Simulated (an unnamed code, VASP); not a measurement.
Pb: VASP beside the unnamed code

The input POSCAR:

```
Pb
1.0
    3.0182128647     -1.7385724922      0.0000000000
    3.0182128647      1.7385724922      0.0000000000
   -2.1012644739      0.0000000000      6.0543160853
Pb
2
Direct
    0.9085084100      0.9085084100      0.7262922000
    0.0914915900      0.0914915900      0.2737078000
```

File INCAR.step1:

```
SYSTEM = Pb
PREC = Accurate ; ENCUT = 520
ISMEAR = -1 ; SIGMA = 0.05
LREAL = .False. ; LASPH = .True.
NELM = 60 ; NBANDS = 21
GGA = PE ; ALGO = Normal
EDIFF = 1E-4 ; LWAVE = .True.
LCHARG = .False.
```

File INCAR.step2:

```
SYSTEM = Pb
PREC = Accurate ; ENCUT = 520
EDIFF = 1E-6 ; ISMEAR = -1
SIGMA = 0.05 ; LREAL = .False.
LASPH = .True. ; NELM = 60
ALGO = Normal ; ISIF = 2
LWAVE = .False. ; LCHARG = .False.
METAGGA = R2SCAN ; LMIXTAU = .True.
NBANDS = 21 ; ISTART = 1
```

Contents of KPOINTS:

```
regular mesh
0
Gamma
  9 9 5
  0 0 0
```

File input.yaml:

```yaml
crystal:
  lattice:
    - [3.0182128647, -1.7385724922, 0.0]
    - [3.0182128647, 1.7385724922, 0.0]
    - [-2.1012644739, 0.0, 6.0543160853]
  atoms:
    - { symbol: Pb, position: [0.90850841, 0.90850841, 0.7262922] }
    - { symbol: Pb, position: [0.09149159, 0.09149159, 0.2737078] }
hamiltonian:
  xc: r2scan
  pseudopotentials: { kind: paw }
kpoints:
  mp_grid: { grid: [9, 9, 5] }
scf:
  occupations: { method: fermi_dirac, width: 0.05 }
output:
  forces: true
  stress: true
  eigenvalues: true
```

Alike in both runs: task single point; functional r2SCAN; k mesh 9 × 9 × 5; occupations fermi-dirac, width 0.05 eV; no spin polarisation.

```csv
,VASP,unnamed code
version,VASP 6.6.1,unnamed code
potentials or method,"VASP PAW PBE potentials, release 64 (Pb_d)",unnamed-code PAW
plane-wave cutoff (eV),520,500
valence electrons in the cell,28,28
```

```tsv
	VASP	unnamed code	unnamed code less VASP
gap on the k mesh at the Fermi level (eV)	none	none	-
pressure (GPa)	0.5	0.5	0.00
traceless stress, the component that is largest in VASP (GPa)	-0.16	-0.16	0.000
rms of the force components (eV/Å)	0.065	0.067	+0.0022
```

VASP's potentials were made for PBE, not for r2SCAN. Atom by atom the forces differ by 0.002 eV/Å (rms over components). A gap of «none» marks a metal or a gap that the smearing closes.

Spin-orbit coupling is off throughout.

Cost of the runs:

- unnamed code: 16 s of wall time on 2 threads of an Intel Xeon at 2.5 GHz (Skylake/Cascade Lake), started by `dft run input.yaml --threads 2 --pin off --max-ram 5632MiB --backend cpu --events-out ev --progress --plain --runs-dir out`.

Each time is that of a single run on a shared host, so it is rough. A time includes anything else that the run computed. The unnamed code was a development build. These times show the scale of the cost.
